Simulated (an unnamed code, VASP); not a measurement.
SiSnO4 in VASP and in the unnamed code

```
CELL_PARAMETERS angstrom
3.12512 -3.21086 0.00000
3.12512 3.21086 0.00000
0.00000 0.00000 2.94460
ATOMIC_POSITIONS crystal
Si 0.50000 0.50000 0.50000
Sn 0.00000 0.00000 0.00000
O 0.21948 0.21948 0.50000
O 0.78052 0.78052 0.50000
O 0.67758 0.32242 0.00000
O 0.32242 0.67758 0.00000
```

Alike in both runs: task single point; functional PBE; k mesh 6 × 6 × 8; occupations fermi-dirac, width 0.02 eV; no spin polarisation.

|  | VASP | unnamed code |
| --- | --- | --- |
| version | VASP 6.6.1 | unnamed code |
| potentials or method | VASP PAW PBE potentials, release 64 (Si, Sn_d, O) | plane waves, PAW |
| plane-wave cutoff (eV) | 520 | 420 |
| valence electrons in the cell | 42 | 42 |

|  | VASP | unnamed code | unnamed code less VASP |
| --- | --- | --- | --- |
| gap on the k mesh at the Fermi level (eV) | 2.27 | 2.28 | +0.011 |
| pressure (GPa) | 9.1 | 8.6 | -0.52 |
| traceless stress, the component that is largest in VASP (GPa) | -1.18 | -1.06 | +0.123 |
| rms of the force components (eV/Å) | 0.067 | 0.048 | -0.0192 |

Atom by atom the forces differ by 0.019 eV/Å (rms over components). The functional is the same, so the differences come from potentials, cutoffs and numerics.

Time and hardware:

|  | VASP | unnamed code |
| --- | --- | --- |
| wall time | not given | 3.3 s |
| run on | 1 core | 2 threads |
| processor | Intel Xeon Platinum 8259CL (Skylake/Cascade Lake) | AMD EPYC 7R13 (Zen 3) |
| launch command | `mpirun -np 1 vasp_std > vasp.out` | `dft run input.yaml --threads 2 --pin off --max-ram 18432MiB --backend cpu --events-out ev --progress --plain --runs-dir out` |

Each time is that of a single run on a shared host, so it is rough. A time includes anything else that the run computed. The unnamed code was a development build.
